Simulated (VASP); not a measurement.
# InGaAs2 (P1) in VASP: single point with r2SCAN

Aim: the single point of InGaAs2 with r2SCAN.

All numbers are computed with VASP 6.6.1; they aren't measurements. Logs are shortened: lines on timing, memory, paths and dates and some standing lists are left out, and cuts for length are marked.

## Step 1: The cell of the first run

The typed cell holds 4 atoms: a = 4.225 Å, b = 4.225 Å, c = 5.962 Å, α = 90.00°, β = 90.00°, γ = 90.00°.

## Step 2: Single point, r2SCAN (atoms moved at random)

The input, POSCAR:

```
InGaAs2
1.0
    4.2250012014      0.0000000000      0.0000000000
    0.0000000000      4.2250012014      0.0000000000
    0.0000000000      0.0000000000      5.9621480000
In Ga As
1 1 2
Direct
    0.0040767524     -0.0054320850      0.4747773610
    0.4909134312      0.5131782785      0.0103277954
    0.4870432845      0.0096174716      0.7658342088
    0.0179665318      0.4826363348      0.2490606347
```

The input, INCAR.step1:

```
  ALGO = Normal
  EDIFF = 1E-5
  ENCUT = 550
  GGA = PE
  GGA_COMPAT = False
  ISMEAR = 0
  LASPH = True
  LCHARG = False
  LREAL = False
  LWAVE = True
  NBANDS = 26
  NELM = 120
  PREC = Accurate
  SIGMA = 0.03
```

The input, INCAR.step2:

```
  ALGO = Normal
  EDIFF = 1E-6
  ENCUT = 550
  GGA_COMPAT = False
  ISIF = 2
  ISMEAR = 0
  ISTART = 1
  LASPH = True
  LCHARG = True
  LELF = True
  LMIXTAU = True
  LREAL = False
  LVHAR = True
  LWAVE = False
  METAGGA = R2SCAN
  NBANDS = 26
  NELM = 120
  PREC = Accurate
  SIGMA = 0.03
```

The input, KPOINTS:

```
k-points
0
Gamma
  8 8 6
```

Potentials or basis: VASP PAW PBE potentials, release 64 (In_d, Ga_d, As).

Launch:

```
> cat potpaw_PBE.64/In_d/POTCAR potpaw_PBE.64/Ga_d/POTCAR potpaw_PBE.64/As/POTCAR > POTCAR
> cp INCAR.step1 INCAR
> mpirun -np 1 vasp_std > vasp.out
> cp INCAR.step2 INCAR
> mpirun -np 1 vasp_std > vasp.out
```

OUTCAR:

```text
EDIFF = 1E-6
   ENCUT = 550
   ISIF = 2
   ISMEAR = 0
   ISTART = 1
   LASPH = True
   LREAL = False
   METAGGA = R2SCAN
   NELM = 120
   PREC = Accurate

 ion  position               nearest neighbor table
   1  0.004  0.995  0.475-   4 2.46   4 2.55   3 2.68   3 2.79
   2  0.491  0.513  0.010-   4 2.46   3 2.55   3 2.58   4 2.65
   3  0.487  0.010  0.766-   2 2.55   2 2.58   1 2.68   1 2.79
   4  0.018  0.483  0.249-   2 2.46   1 2.46   1 2.55   2 2.65

  LATTYP: Found a simple tetragonal cell.
 ALAT       =     4.2250012014
 C/A-ratio  =     1.4111588887

  Lattice vectors:

 A1 = (   4.2250012014,   0.0000000000,   0.0000000000)
 A2 = (   0.0000000000,   4.2250012014,   0.0000000000)
 A3 = (   0.0000000000,   0.0000000000,   5.9621480000)

Analysis of symmetry for initial positions (statically):
=====================================================================
 Subroutine PRICEL returns:
 Original cell was already a primitive cell.

 Routine SETGRP: Setting up the symmetry group for a
 simple tetragonal supercell.

 Subroutine GETGRP returns: Found  1 space group operations
 (whereof  1 operations were pure point group operations)
 out of a pool of 16 trial point group operations.

The static configuration has the point symmetry C_1 .

Analysis of symmetry for dynamics (positions and initial velocities):
=====================================================================
 Subroutine PRICEL returns:
 Original cell was already a primitive cell.

 Routine SETGRP: Setting up the symmetry group for a
 simple tetragonal supercell.

 Subroutine GETGRP returns: Found  1 space group operations
 (whereof  1 operations were pure point group operations)
 out of a pool of 16 trial point group operations.

The dynamic configuration has the point symmetry C_1 .

 Subroutine INISYM returns: Found  1 space group operations
 (whereof  1 operations are pure point group operations),
 and found     1 'primitive' translations

----------------------------------------------------------------------------------------

                                     Primitive cell

  volume of cell :     106.4281
[... 86 lines left out ...]
   ICHARG =      0    charge: 1-file 2-atom 10-const
   ISPIN  =      1    spin polarized calculation?
   LNONCOLLINEAR =      F non collinear calculations
   LSORBIT =      F    spin-orbit coupling
   LASPH  =      T    aspherical Exc in radial PAW
   ENCUT  =  550.0 eV  40.42 Ry    6.36 a.u.   8.08  8.08 11.40*2*pi/ulx,y,z
   NELM   =    120;   NELMIN=  2; NELMDL=  0     # of ELM steps
   EDIFF  = 0.1E-05   stopping-criterion for ELM
   LREAL  =      F    real-space projection
   EDIFFG = 0.1E-04   stopping-criterion for IOM
   NSW    =      0    number of steps for IOM
   IBRION =     -1    ionic relax: 0-MD 1-quasi-New 2-CG
   NFREE  =      0    steps in history (QN), initial steepest desc. (CG)
   ISIF   =      2    stress and relaxation
   ISYM   =      2    0-nonsym 1-usesym 2-fastsym
   POTIM  = 0.5000    time-step for ionic-motion
   TEBEG  =    0.0;   TEEND  =   0.0 temperature during run
   PSTRESS=    0.0 pullay stress
   NELECT =      36.0000    total number of electrons
   NUPDOWN=      -1.0000    fix difference up-down
   EMIN   =  10.00;   EMAX   =-10.00  energy-range for DOS
   EFERMI =   0.00;   METHOD = LEGACY
   ISMEAR =     0;   SIGMA  =   0.03  broadening in eV -4-tet -1-fermi 0-gaus
   EFERMI_NEDOS =   21; number of points for ismear=-14 and -15
   IALGO  =     38    algorithm
   IMIX   =      4    mixing-type and parameters
     AMIX     =   0.40;   BMIX     =  1.00
     AMIX_MAG =   1.60;   BMIX_MAG =  1.00
  volume/ion in A,a.u.               =      26.61       179.55
  Fermi-wavevector in a.u.,A,eV,Ry     =   1.140662  2.155538 17.702664  1.301109
  Thomas-Fermi vector in A             =   2.277363
   LORBIT       =      0    0 simple, 1 ext, 2 COOP (PROOUT), +10 PAW based schemes
   METAGGA = R2SCAN    functional components
   LHFCALC =     F    Hartree Fock is set to
   AEXX    =    0.0000 exact exchange contribution
   IVDW    =     0    specifies the selected vdW correction
   LEPSILON=     F    determine dielectric tensor
   LRPA    =     F    only Hartree local field effects (RPA)
 non-spin polarized calculation
 Gauss-broadening in eV      SIGMA  =   0.03
  energy-cutoff  :      550.00
  volume of cell :      106.43
 maximum number of plane-waves:      3176
   NGX = 17   NGY = 17   NGZ = 23

 number of electron      35.9999993 magnetization

 Free energy of the ion-electron system (eV)
  ---------------------------------------------------
  ext. energy  EPLUGINS =         0.00000000
  ---------------------------------------------------
  free energy    TOTEN  =       -64.65483347 eV

  energy without entropy =      -64.65481035  energy(sigma->0) =      -64.65482191

 E-fermi :   3.7044     XC(G=0):  -9.6666

 val. band max:        3.6622722342   @ k =   0.0000   0.1250   0.0000
 cond. band min:       3.7399230298   @ k =   0.0000   0.0000   0.0000
 fundamental gap:      0.0776507955
 Fermi energy:         3.7044033284

 k-point     1 :       0.0000    0.0000    0.0000
  band No.  band energies     occupation
      1     -11.7603      2.00000
      2     -11.6860      2.00000
      3     -11.6756      2.00000
      4     -11.6458      2.00000
      5     -11.6226      2.00000
      6     -11.5585      2.00000
[... 685 lines left out ...]
     25      10.9725      0.00000
     26      11.1424      0.00000

 [... further k-points ...]

------------------------ aborting loop because EDIFF is reached ----------------------------------------

  FORCE on cell =-STRESS in cart. coord.  units (eV):
  Direction    XX          YY          ZZ          XY          YZ          ZX
  --------------------------------------------------------------------------------------
  -------------------------------------------------------------------------------------
  Total       -2.2850626      0.8050716     -0.9991964      0.1089452     -0.6725238     -0.2048387
  in kB      -34.3995105     12.1196110    -15.0419808      1.6400698    -10.1242253     -3.0836583
  external PRESSURE =     -12.4406268 kB  Pullay stress =       0.0000000 kB

 VOLUME and BASIS-vectors are now :
 -----------------------------------------------------------------------------
  energy-cutoff  :      550.00
  volume of cell :      106.43
      direct lattice vectors                 reciprocal lattice vectors
     4.225001201  0.000000000  0.000000000     0.236686323  0.000000000  0.000000000
     0.000000000  4.225001201  0.000000000     0.000000000  0.236686323  0.000000000
     0.000000000  0.000000000  5.962148000     0.000000000  0.000000000  0.167724786

 POSITION                                       TOTAL-FORCE (eV/Angst)
 -----------------------------------------------------------------------------------
      0.01722      4.20205      2.83069        -0.324404     -0.638109      2.039511
      2.07411      2.16818      0.06158         0.537899     -0.156480     -0.666811
      2.05776      0.04063      4.56602         0.445453     -0.058390      0.100053
      0.07591      2.03914      1.48494        -0.658948      0.852978     -1.472753
 -----------------------------------------------------------------------------------
    total drift:                               -0.006615      0.003920      0.006639

  FREE ENERGIE OF THE ION-ELECTRON SYSTEM (eV)
  ---------------------------------------------------
  free  energy   TOTEN  =       -64.6548334671 eV

  energy  without entropy=      -64.6548103516  energy(sigma->0) =      -64.65482191
```

OUTCAR.step1:

```text
EDIFF = 1E-5
   ENCUT = 550
   GGA = PE
   ISMEAR = 0
[... 925 lines left out ...]
      0.01722      4.20205      2.83069        -0.339732     -0.646366      2.002260
      2.07411      2.16818      0.06158         0.574603     -0.139390     -0.634035
      2.05776      0.04063      4.56602         0.436738     -0.037562      0.072181
      0.07591      2.03914      1.48494        -0.671609      0.823319     -1.440406
 -----------------------------------------------------------------------------------
    total drift:                               -0.000365     -0.000025      0.001075

  FREE ENERGIE OF THE ION-ELECTRON SYSTEM (eV)
  ---------------------------------------------------
  free  energy   TOTEN  =       -15.5868938168 eV

  energy  without entropy=      -15.5868476666  energy(sigma->0) =      -15.58687074
```

It took 33 min on 1 thread of Intel Xeon 8259CL, shared host; peak memory 0.7 GiB.

Results:

- Free energy: -64.6548 eV
- Pressure: -1.2 GPa
- Largest force: 2.161 eV/Å
- Band gap on the k mesh: 0.08 eV (least direct gap 0.19 eV)

Forces in eV/Å, atoms in the order of the input:
```
In  -0.324 -0.638  2.040
Ga   0.538 -0.156 -0.667
As   0.445 -0.058  0.100
As  -0.659  0.853 -1.473
```

Caveat: the cell differs from its parent crystal (atoms moved at random); the PAW data sets were made with another functional, which shifts forces and pressure a little; spin-orbit coupling is left out, which moves the levels of the heavy elements.
